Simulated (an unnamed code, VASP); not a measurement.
InAgTe2: VASP beside the unnamed code

```
Ag Te In
1.0
    -3.25721    3.25721    6.42571
     3.25721   -3.25721    6.42571
     3.25721    3.25721   -6.42571
Ag Te In
2 4 2
Direct
  0.00000 0.00000 0.00000
  0.75000 0.25000 0.50000
  0.37500 0.37195 0.49695
  0.12195 0.62500 0.99695
  0.87500 0.87805 0.50305
  0.62805 0.12500 0.00305
  0.50000 0.50000 0.00000
  0.25000 0.75000 0.50000
```

Alike in both runs: task single point; functional r2SCAN; k mesh 4 × 4 × 4; occupations fermi-dirac, width 0.02 eV; no spin polarisation.

```csv
,VASP,unnamed code
version,VASP 6.6.1,unnamed code
potentials or method,"VASP PAW PBE potentials, release 64 (Ag, Te, In_d)","plane waves, PAW"
plane-wave cutoff (eV),550,500
valence electrons in the cell,72,128
```

```tsv
	VASP	unnamed code	unnamed code less VASP
pressure (GPa)	-0.1	0.0	+0.06
rms of the force components (eV/Å)	0.007	0.001	-0.0062
```

VASP's potentials were made for PBE, not for r2SCAN. The functional is the same, so the differences come from potentials, cutoffs and numerics. VASP's potentials hold 72 valence electrons a cell and the unnamed code's 128, so a difference there can come from the potentials and not from the codes.

Spin-orbit coupling is off throughout.

Cost of the runs:

|  | VASP | unnamed code |
| --- | --- | --- |
| wall time | not given | 29 s |
| run on | 1 core | 2 threads |
| processor | virtual AMD Turin | Arm Neoverse V1 |
| launch command | `mpirun -np 1 vasp_std > vasp.out` | `dft run input.yaml --threads 2 --pin off --max-ram 3686MiB --backend cpu --events-out ev --progress --plain --runs-dir out` |

Each time is that of a single run on a shared host, so it is rough. A time includes anything else that the run computed. The unnamed code was a development build. These times show the scale of the cost.
